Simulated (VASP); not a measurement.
Write the native input for VASP 6.6.1 that does the following.

- Task: single point
- Functional: PBE
- Potentials or basis: VASP PAW PBE potentials, release 64 (Al, C)
- Cutoff: 520 eV
- k mesh: 9 × 9 × 1
- Occupations: gaussian, width 0.1 eV
- Spin: no spin polarisation
- Dipole correction: yes
- Further INCAR settings: ALGO = Normal; EDIFF = 1e-06; NBANDS = 14; NELMDL = -8

The structure of Al3C lies in POSCAR:

```
Al3C
1.0
    2.8567582919      0.0000000000      0.0000000000
   -1.4283791460      2.4740252533      0.0000000000
    0.0000000000      0.0000000000     20.1013781961
Al C
3 1
Direct
    0.6666666666      0.3333333333      0.1989913309
    0.3333333334      0.6666666667      0.3134471576
    0.0000000000      0.0000000000      0.4278999237
    0.1666666667      0.3333333333      0.5156803416
```

One way to write it, as run:

INCAR

```
ALGO = Normal ; DIPOL = 0.5 0.5 0.364
EDIFF = 1E-6 ; ENCUT = 520
GGA = PE ; GGA_COMPAT = False
IDIPOL = 3 ; ISIF = 2
ISMEAR = 0 ; LASPH = True
LCHARG = False ; LDIPOL = True
LREAL = False ; LWAVE = False
NBANDS = 14 ; NELM = 120
NELMDL = -8 ; PREC = Accurate
SIGMA = 0.1
```

KPOINTS

```
k-points
0
Gamma
  9 9 1
```

Potentials or basis: VASP PAW PBE potentials, release 64 (Al, C).

Run with:

```console
$ cat potpaw_PBE.64/Al/POTCAR potpaw_PBE.64/C/POTCAR > POTCAR
$ mpirun -np 1 vasp_std > vasp.out
```

Results of the run:

```json
{"Largest force": "1.080 eV/Å", "Band gap on the k mesh": "zero (an odd number of electrons rules out a gap without spin polarisation)"}
```

Wall time 2.4 min on 1 thread of Intel Xeon 8481C, on a shared host, peak memory 0.28 GiB.
